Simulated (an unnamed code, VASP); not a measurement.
## ScAlSbP3: VASP beside the unnamed code

```
Sc Al Sb P
1.0
     4.81740    0.00000    0.00000
     0.00000    4.81740    0.00000
     0.00000    0.00000    5.36497
Sc Al Sb P
1 1 1 3
Direct
  0.00000 0.00000 0.00000
  0.50000 0.50000 0.50000
  0.50000 0.50000 0.00000
  0.00000 0.50000 0.50000
  0.50000 0.00000 0.50000
  0.00000 0.00000 0.50000
```

Alike in both runs: task relaxation of cell and atoms; functional PBE; k mesh 4 × 4 × 4; occupations gaussian, width 0.1 eV; no spin polarisation.

|  | VASP | unnamed code |
| --- | --- | --- |
| version | VASP 6.6.1 | unnamed code |
| potentials or method | VASP PAW PBE potentials, release 64 (Sc_sv, Al, Sb, P) | scalar-relativistic, plane waves, PAW |
| plane-wave cutoff (eV) | 600 | 420 |
| valence electrons in the cell | 34 | 44 |

```csv
,VASP,unnamed code,unnamed code less VASP
"gap on the k mesh at the Fermi level, each at its own relaxed structure (eV)",none,none,-
relaxed volume (Å³/atom),20.77,20.71,-0.053
relaxed length of the cell vector where the two differ most in proportion (Å),5.517,5.494,-0.0225
```

A gap of «none» marks a metal or a gap that the smearing closes. VASP's potentials hold 34 valence electrons a cell and the unnamed code's 44, so a difference there can come from the potentials and not from the codes.

Neither program's run includes spin-orbit coupling.

Time and hardware:

- unnamed code: 12 s of wall time on 1 thread of an Intel Xeon 6975P-C (Granite Rapids), started by `dft run input.yaml --threads 1 --pin off --max-ram 2560MiB --backend cpu --events-out ev --progress --plain --runs-dir out`.

Each run was timed once on a shared host, so it is rough. The unnamed code's time covers its whole relaxation, of 5 steps. The unnamed code was a development build.
